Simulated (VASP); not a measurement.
# Rb (Fmmm) in VASP: notebook

The runs below take Rb through single point, with PBE.

All numbers are computed with VASP 6.6.1; they aren't measurements. Logs are shortened: lines on timing, memory, paths and dates and some standing lists are left out, and cuts for length are marked.

**1. The cell of the first run**

It takes space group Fmmm (No. 69, orthorhombic). The conventional cell has a = 5.612 Å, b = 7.857 Å, c = 8.016 Å, α = 90.00°, β = 90.00°, γ = 90.00°.

**2. Single point, PBE (strain -0.0200 x Voigt [0, 0, 0, 1, 0, 0])**

The input, INCAR:

```
SYSTEM = Rb
PREC     = Accurate       ! precision mode
ENCUT    = 520            ! plane-wave cutoff, eV
EDIFF    = 1E-7           ! SCF threshold, eV
ISMEAR   = 0              ! smearing method
SIGMA    = 0.15           ! smearing width, eV
LREAL    = .False.        ! projectors in reciprocal space
LASPH    = .True.         ! aspherical terms in the spheres
NELM     = 60             ! most SCF steps
ALGO     = Fast           ! electronic algorithm
ISIF     = 2              ! what is computed and relaxed
LWAVE    = .False.        ! write WAVECAR
LCHARG   = .True.         ! write CHGCAR
GGA      = PE             ! functional
LELF     = .True.         ! ELF
LVHAR    = .True.       
NBANDS   = 10             ! bands
```

The input, KPOINTS:

```
regular mesh
0
Gamma
  12 12 12
  0 0 0
```

The input, POSCAR:

```
Rb
1.0
   -2.8060000000      2.7779400000      2.7779400000
    2.8060000000     -2.8340600000      2.8340600000
    2.8060000000      2.8340600000     -2.8340600000
Rb
1
Direct
    0.0000000000      0.0000000000      0.0000000000
```

Potentials or basis: VASP PAW PBE potentials, release 64 (Rb_sv).

Launch:

```bash
$ cat potpaw_PBE.64/Rb_sv/POTCAR > POTCAR
$ mpirun -np 1 vasp_std > vasp.out
```

OUTCAR:

```text
SYSTEM = Rb
   PREC = Accurate
   ENCUT = 520
   EDIFF = 1E-7
   ISMEAR = 0
   LREAL = .False.
   LASPH = .True.
   NELM = 60
   ISIF = 2
   GGA = PE

 ion  position               nearest neighbor table
   1  0.000  0.000  0.000-

  LATTYP: Found a face centered orthorhombic cell.
 ALAT       =     5.6120000000
 B/A-ratio  =     1.4000714267
 C/A-ratio  =     1.4283556980

  Lattice vectors:

 A1 = (   0.0000000000,  -0.0561200000,   5.6120000000)
 A2 = (   2.8060000000,  -2.8340600000,   2.8340600000)
 A3 = (   2.8060000000,   2.7779400000,   2.7779400000)

Analysis of symmetry for initial positions (statically):
=====================================================================
 Subroutine PRICEL returns:
 Original cell was already a primitive cell.

 Routine SETGRP: Setting up the symmetry group for a
 face centered orthorhombic supercell.

 Subroutine GETGRP returns: Found  8 space group operations
 (whereof  8 operations were pure point group operations)
 out of a pool of  8 trial point group operations.

The static configuration has the point symmetry D_2h.

Analysis of symmetry for dynamics (positions and initial velocities):
=====================================================================
 Subroutine PRICEL returns:
 Original cell was already a primitive cell.

 Routine SETGRP: Setting up the symmetry group for a
 face centered orthorhombic supercell.

 Subroutine GETGRP returns: Found  8 space group operations
 (whereof  8 operations were pure point group operations)
 out of a pool of  8 trial point group operations.

The dynamic configuration has the point symmetry D_2h.

 Subroutine INISYM returns: Found  8 space group operations
 (whereof  8 operations are pure point group operations),
 and found     1 'primitive' translations

----------------------------------------------------------------------------------------

                                     Primitive cell

  volume of cell :      88.3649

  direct lattice vectors                    reciprocal lattice vectors
    -2.806000000  2.777940000  2.777940000     0.000000000  0.179989489  0.179989489
     2.806000000 -2.834060000  2.834060000     0.178189594  0.001782074  0.178207414
     2.806000000  2.834060000 -2.834060000     0.178189594  0.178207414  0.001782074

  length of vectors
     4.827788033  4.892589107  4.892589107     0.254543576  0.252017042  0.252017042

  position of ions in fractional coordinates (direct lattice)
     0.000000000  0.000000000  0.000000000

  ion indices of the primitive-cell ions
[... 80 lines left out ...]
   ISIF   =      2    stress and relaxation
   ISYM   =      2    0-nonsym 1-usesym 2-fastsym
   POTIM  = 0.5000    time-step for ionic-motion
   TEBEG  =    0.0;   TEEND  =   0.0 temperature during run
   PSTRESS=    0.0 pullay stress
   NELECT =       9.0000    total number of electrons
   NUPDOWN=      -1.0000    fix difference up-down
   EMIN   =  10.00;   EMAX   =-10.00  energy-range for DOS
   EFERMI =   0.00;   METHOD = LEGACY
   ISMEAR =     0;   SIGMA  =   0.15  broadening in eV -4-tet -1-fermi 0-gaus
   EFERMI_NEDOS =   21; number of points for ismear=-14 and -15
   IALGO  =     68    algorithm
   IMIX   =      4    mixing-type and parameters
     AMIX     =   0.40;   BMIX     =  1.00
     AMIX_MAG =   1.60;   BMIX_MAG =  1.00
  volume/ion in A,a.u.               =      88.36       596.32
  Fermi-wavevector in a.u.,A,eV,Ry     =   0.764532  1.444756  7.952736  0.584510
  Thomas-Fermi vector in A             =   1.864455
   LORBIT       =      0    0 simple, 1 ext, 2 COOP (PROOUT), +10 PAW based schemes
   GGA     = PE    functional components
   LHFCALC =     F    Hartree Fock is set to
   AEXX    =    0.0000 exact exchange contribution
   IVDW    =     0    specifies the selected vdW correction
   LEPSILON=     F    determine dielectric tensor
   LRPA    =     F    only Hartree local field effects (RPA)
 non-spin polarized calculation
 RMM-DIIS sequential band-by-band and
 Gauss-broadening in eV      SIGMA  =   0.15
  energy-cutoff  :      520.00
  volume of cell :       88.36
 maximum number of plane-waves:      2412
   NGX = 17   NGY = 19   NGZ = 19

 number of electron       9.0000000 magnetization

 Free energy of the ion-electron system (eV)
  ---------------------------------------------------
  ext. energy  EPLUGINS =         0.00000000
  ---------------------------------------------------
  free energy    TOTEN  =        -0.93969541 eV

  energy without entropy =       -0.92848682  energy(sigma->0) =       -0.93409112

 E-fermi :   0.0747     XC(G=0):  -5.5375

 val. band max:        0.0741892935   @ k =   0.4167  -0.2500   0.1667
 cond. band min:       0.0751090877   @ k =  -0.0000   0.5000   0.3333
 fundamental gap:      0.0009197941
 Fermi energy:         0.0746709832

 k-point     1 :       0.0000    0.0000    0.0000
  band No.  band energies     occupation
      1     -28.8092      2.00000
      2     -12.8494      2.00000
      3     -12.8483      2.00000
      4     -12.8473      2.00000
      5      -1.9324      2.00000
      6       3.7399      0.00000
      7       3.7770      0.00000
      8       3.8310      0.00000
      9       4.7392      0.00000
     10       4.7476      0.00000
[... 287 lines left out ...]
 k-point    24 :       0.2500    0.2500    0.0000
  band No.  band energies     occupation
      1     -28.8041      2.00000
      2     -12.9380      2.00000
      3     -12.8921      2.00000
      4     -12.8601      2.00000
      5       0.0852      0.92086
      6       1.6839      0.00000
      7       2.1194      0.00000
      8       4.3271      0.00000
      9       4.5347      0.00000
     10       5.3747      0.00000

 [... further k-points ...]

------------------------ aborting loop because EDIFF is reached ----------------------------------------

  FORCE on cell =-STRESS in cart. coord.  units (eV):
  Direction    XX          YY          ZZ          XY          YZ          ZX
  --------------------------------------------------------------------------------------
  -------------------------------------------------------------------------------------
  Total        0.0513038      0.0506105      0.0506105      0.0000000      0.0218407      0.0000000
  in kB        0.9302082      0.9176384      0.9176384      0.0000000      0.3960017      0.0000000
  external PRESSURE =       0.9218284 kB  Pullay stress =       0.0000000 kB

 VOLUME and BASIS-vectors are now :
 -----------------------------------------------------------------------------
  energy-cutoff  :      520.00
  volume of cell :       88.36
      direct lattice vectors                 reciprocal lattice vectors
    -2.806000000  2.777940000  2.777940000     0.000000000  0.179989489  0.179989489
     2.806000000 -2.834060000  2.834060000     0.178189594  0.001782074  0.178207414
     2.806000000  2.834060000 -2.834060000     0.178189594  0.178207414  0.001782074

 POSITION                                       TOTAL-FORCE (eV/Angst)
 -----------------------------------------------------------------------------------
      0.00000      0.00000      0.00000         0.000000      0.000000      0.000000
 -----------------------------------------------------------------------------------
    total drift:                               -0.000000     -0.000000     -0.000000

  FREE ENERGIE OF THE ION-ELECTRON SYSTEM (eV)
  ---------------------------------------------------
  free  energy   TOTEN  =        -0.9396954094 eV

  energy  without entropy=       -0.9284868247  energy(sigma->0) =       -0.93409112
```

stdout:

```text
POSCAR found type information on POSCAR Rb
 POSCAR found :  1 types and       1 ions
 scaLAPACK will be used
 LDA part: xc-table for (Slater+PW92), standard interpolation
 POSCAR, INCAR and KPOINTS ok, starting setup
 FFT: planning ... GRIDC
 FFT: planning ... GRID_SOFT
 FFT: planning ... GRID
 WAVECAR not read
 entering main loop
WARNING in EDDRMM: call to ZHEGV failed, returncode =   8  4      7
WARNING in EDDRMM: call to ZHEGV failed, returncode =   8  4      8
WARNING in EDDRMM: call to ZHEGV failed, returncode =   8  4      8
WARNING in EDDRMM: call to ZHEGV failed, returncode =   8  4      5
WARNING in EDDRMM: call to ZHEGV failed, returncode =   8  4      7
WARNING in EDDRMM: call to ZHEGV failed, returncode =   6  3      5
WARNING in EDDRMM: call to ZHEGV failed, returncode =   6  3      7
WARNING in EDDRMM: call to ZHEGV failed, returncode =   8  4      8
WARNING in EDDRMM: call to ZHEGV failed, returncode =   8  4      7
```

It took 2.4 min on 1 thread of AMD EPYC 9R45 (Zen 5), shared host; peak memory 0.34 GiB.

Results:

* Free energy: -0.9397 eV
* Pressure: 0.1 GPa
* Band gap on the k mesh: zero (an odd number of electrons rules out a gap without spin polarisation)

Caveat: the cell differs from its parent crystal (strain -0.0200 x Voigt [0, 0, 0, 1, 0, 0]).

**3. Single point, PBE (strain +0.0150 x Voigt [0, 0, 0, 1, 0, 0])**

The input, INCAR:

```
SYSTEM = Rb
ALGO     = Fast           ! electronic algorithm
EDIFF    = 1E-6           ! SCF threshold, eV
ENCUT    = 520            ! plane-wave cutoff, eV
GGA      = PE             ! functional
ISIF     = 2              ! what is computed and relaxed
ISMEAR   = 0              ! smearing method
LASPH    = .TRUE.         ! aspherical terms in the spheres
LCHARG   = .FALSE.        ! write CHGCAR
LREAL    = .FALSE.        ! projectors in reciprocal space
LWAVE    = .FALSE.        ! write WAVECAR
NBANDS   = 10             ! bands
NELM     = 60             ! most SCF steps
PREC     = Accurate       ! precision mode
SIGMA    = 0.15           ! smearing width, eV
```

The input, KPOINTS:

```
k-points
0
G
  12 12 12
  0 0 0
```

The input, POSCAR:

```
Rb
1.0
   -2.8060000000      2.8270450000      2.8270450000
    2.8060000000     -2.7849550000      2.7849550000
    2.8060000000      2.7849550000     -2.7849550000
Rb
1
Direct
    0.0000000000      0.0000000000      0.0000000000
```

Potentials or basis: VASP PAW PBE potentials, release 64 (Rb_sv).

Launch:

```bash
$ cat potpaw_PBE.64/Rb_sv/POTCAR > POTCAR
$ mpirun -np 1 vasp_std > vasp.out
```

Wall time 1.9 min (1 thread of AMD EPYC 9R45 (Zen 5), shared host); peak memory 0.34 GiB.

It converged, with:

```
Free energy            : -0.9398 eV
Pressure               : 0.1 GPa
Band gap on the k mesh : zero (an odd number of electrons rules out a gap without spin polarisation)
```

Levels at points of the mesh, in eV from the Fermi level:
```tsv
k point	band 3	band 4	band 5	band 6	band 7	band 8
(0.00, 0.00, 0.00)	-12.92	-12.92	-2.01	3.68	3.71	3.74
(0.50, 0.00, 0.00)	-12.96	-12.92	0.21	0.77	2.60	4.36
(0.00, 0.50, 0.00)	-12.96	-12.92	0.24	0.81	2.59	4.32
(0.00, 0.50, 0.50)	-12.96	-12.92	0.26	0.84	2.59	4.28
(0.50, 0.50, 0.50)	-13.00	-12.99	1.24	1.24	3.33	3.33
```

Caveat: the cell differs from its parent crystal (strain +0.0150 x Voigt [0, 0, 0, 1, 0, 0]).

(Continued in part 2 of 2.)
